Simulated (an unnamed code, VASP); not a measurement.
Two plane-wave programs on RbBr

Contents of INCAR:

```
SYSTEM = RbBr
PREC = Accurate ; ENCUT = 600
EDIFF = 1E-6 ; ISMEAR = -1
SIGMA = 0.08 ; LREAL = .FALSE.
LASPH = .TRUE. ; NELM = 60
ALGO = Normal ; ISIF = 3
LWAVE = .FALSE. ; LCHARG = .FALSE.
GGA = PS ; IBRION = 2
NSW = 100 ; EDIFFG = -0.002
```

Contents of KPOINTS:

```
regular mesh
0
G
  12 12 12
  0 0 0
```

The input POSCAR:

```
RbBr
1.0
    4.1260773000      0.0000000000      0.0000000000
    0.0000000000      4.1260773000      0.0000000000
    0.0000000000      0.0000000000      4.1260773000
Rb Br
1 1
Direct
    0.0000000000      0.0000000000      0.0000000000
    0.5000000000      0.5000000000      0.5000000000
```

Input for the unnamed code:

```yaml
crystal:
  lattice:
    - [4.1260773, 0.0, 0.0]
    - [0.0, 4.1260773, 0.0]
    - [0.0, 0.0, 4.1260773]
  atoms:
    - { symbol: Rb, position: [0.0, 0.0, 0.0] }
    - { symbol: Br, position: [0.5, 0.5, 0.5] }
kpoints:
  mp_grid: { grid: [12, 12, 12] }
scf:
  occupations: { method: fermi_dirac, width: 0.08 }
hamiltonian:
  xc: pbesol
  pseudopotentials: { kind: paw }
relax:
  f_tol: 0.002
  max_steps: 80
  cell: {}
output:
  forces: true
  stress: true
```

Alike in both runs: task relaxation of cell and atoms; functional PBEsol; k mesh 12 × 12 × 12; occupations fermi-dirac, width 0.08 eV; no spin polarisation.

|  | VASP | unnamed code |
| --- | --- | --- |
| version | VASP 6.6.1 | unnamed code |
| potentials or method | VASP PAW PBE potentials, release 64 (Rb_sv, Br) | PAW with the unnamed code's default frozen-core files, scalar-relativistic |
| plane-wave cutoff (eV) | 600 | 420 |
| valence electrons in the cell | 16 | 16 |

The unnamed code gave:

| Item | Value |
| --- | --- |
| relaxed volume (Å³/atom) | 33.71 |
| relaxed length of the cell vector where the two differ most in proportion (Å) | 4.070 |

**Question.** Estimate VASP's values.

**Answer.** Relaxed volume (Å³/atom): 33.90; relaxed length of the cell vector where the two differ most in proportion (Å): 4.078.

VASP's potentials were made for PBE, not for PBEsol.

Run times:

- unnamed code: 12 s of wall time on 1 thread of an Arm Neoverse V2, started by `dft run input.yaml --threads 1 --pin off --max-ram 3072MiB --backend cpu --events-out ev --progress --plain --runs-dir out`.

Each time is that of a single run on a shared host, so it is rough. The unnamed code's time covers its whole relaxation, of 4 steps. The unnamed code was a development build. These times show the scale of the cost.
